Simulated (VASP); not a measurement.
Wanted: the native input for a VASP 6.6.1 run.

```yaml
Task: single point
Functional: PBE
Dispersion: D3(BJ)
Potentials_or_basis: VASP PAW PBE potentials, release 64 (Se, Mo_sv)
Cutoff: 400 eV
k_mesh: 9 × 9 × 1
Occupations: gaussian, width 0.02 eV
Spin: no spin polarisation
Dipole_correction: yes
Further_INCAR_settings: ALGO = Normal; EDIFF = 1e-06; NBANDS = 20; NELMDL = -8
```

The structure of MoSe2 lies in POSCAR:

```
MoSe2
1.0
    3.4130000000      0.0000000000      0.0000000000
   -1.7065000000      2.9557447031      0.0000000000
    0.0000000000      0.0000000000     32.6832869434
Se Mo
2 1
Direct
    0.3333333333      0.6666666667      0.4496264475
    0.3333333333      0.6666666667      0.5503507108
    0.0000000000      0.0000000000      0.4999876645
```

These files were run (other wordings do the same):

INCAR

```
  PREC = Accurate
  ENCUT = 400
  EDIFF = 1E-6
  ISMEAR = 0
  SIGMA = 0.02
  LREAL = False
  LASPH = True
  NELM = 120
  ALGO = Normal
  ISIF = 2
  LWAVE = False
  LCHARG = False
  LDIPOL = True
  IDIPOL = 3
  DIPOL = 0.5 0.5 0.500
  GGA = PE
  IVDW = 12
  NBANDS = 20
  GGA_COMPAT = False
  NELMDL = -8
```

KPOINTS

```
regular mesh
0
Gamma
  9 9 1
```

Potentials or basis: VASP PAW PBE potentials, release 64 (Se, Mo_sv).

The run is started by

```bash
$ cat potpaw_PBE.64/Se/POTCAR potpaw_PBE.64/Mo_sv/POTCAR > POTCAR
$ mpirun -np 1 vasp_std > vasp.out
```

It gave:

```
Largest force              : 0.197 eV/Å
Band gap on the k mesh     : 1.17 eV (least direct gap 1.21 eV)
Dispersion energy per atom : -0.323 eV
```

It took 65 s on 1 thread of Intel(R) Xeon(R) Platinum 8559C (Emerald Rapids), on a shared host, peak memory 0.36 GiB.
